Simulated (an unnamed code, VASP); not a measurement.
## Two plane-wave programs on BN

```xyz
2
Lattice="0.0000 2.8873 2.2768 1.3601 0.0000 2.2768 1.3601 2.8873 0.0000" Properties=species:S:1:pos:R:3 pbc="T T T"
B     1.3601    2.8873    0.0014
N     1.3601    2.8873    3.0345
```

Change from the starting cell: strain +e along x and -e along y +0.1100, strain +e along z and -e/2 along x and y +0.0500.

Alike in both runs: functional PBE; dispersion D3(BJ); k mesh 12 × 12 × 12; occupations gaussian, width 0.05 eV; no spin polarisation.

The unnamed code relaxed the structure, and its values are those at the end. VASP's run is a single point on that final structure, the one shown.

|  | VASP | unnamed code |
| --- | --- | --- |
| version | VASP 6.6.1 | unnamed code |
| potentials or method | VASP PAW PBE potentials, release 64 (B, N) | scalar-relativistic, plane waves, PAW |
| plane-wave cutoff (eV) | 600 | 520 |
| valence electrons in the cell | 8 | 8 |

|  | VASP | unnamed code | unnamed code less VASP |
| --- | --- | --- | --- |
| gap on the k mesh at the Fermi level (eV) | 2.14 | 2.15 | +0.005 |
| least direct gap on the mesh (eV) | 4.01 | 4.01 | 0.000 |
| pressure (GPa) | -37.5 | -37.4 | +0.09 |
| rms of the force components (eV/Å) | 0.004 | 0.000 | -0.0039 |

Both programs put the cell under strong tension, so it lies far from rest at this level. The unnamed code's warnings: stress scf threshold loose.

Noted on VASP's run: the cell as given lies far from equilibrium.

How long it took:

|  | unnamed code | VASP |
| --- | --- | --- |
| wall time | 7.5 s | not given |
| run on | 1 thread | 1 core |
| processor | AMD EPYC 9R45 (Zen 5) | Intel Xeon 8259CL |
| launch command | `dft run input.yaml --threads 1 --pin off --max-ram 2048MiB --backend cpu --events-out ev --progress --plain --runs-dir out` | `mpirun -np 1 vasp_std > vasp.out` |

Each run was timed once on a shared host, so it is rough. The unnamed code's time covers its whole relaxation, of 3 steps. The unnamed code was a development build. These times show the scale of the cost.
